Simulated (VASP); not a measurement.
SnSe2, a slab with vacuum:

```
Sn Se
1.0
     3.83519    0.00000    0.00000
    -1.91760    3.32137    0.00000
     0.00000    0.00000   30.06503
Sn Se
1 2
Direct
  0.00000 0.00000 0.29935
  0.33333 0.66667 0.35169
  0.66667 0.33333 0.24701
```

Base run:

* Program: VASP 6.6.1
* Functional: PBE
* Potentials or basis: VASP PAW PBE potentials, release 64 (Sn_d, Se)
* Cutoff: 520 eV
* k mesh: 6 × 6 × 1
* Occupations: gaussian, width 0.01 eV
* Spin: no spin polarisation

Its results: band gap on the k mesh 0.85 eV (least direct gap 1.16 eV); largest force 0.313 eV/Å.

Question: The run is repeated on the same cell with these changes: functional from PBE to r2SCAN. What comes out?

Answer: Band gap on the k mesh 1.14 eV (least direct gap 1.46 eV); largest force 0.006 eV/Å.

Caveats: spin-orbit coupling is left out, which moves the levels of the heavy elements; the PAW data sets were made with another functional, which shifts forces and pressure a little (at least some runs).

A k mesh can miss the band edges.

Wall times with 3 atoms in the input: PBE single point, 55 s; r2SCAN single point, 4.3 min. They ran on one MPI rank of Intel Xeon 6975P-C (Granite Rapids). Launch command: `mpirun -np 1 vasp_std > vasp.out`. Each time covers all that its run computed. The hosts were shared with other jobs, which can slow a run.
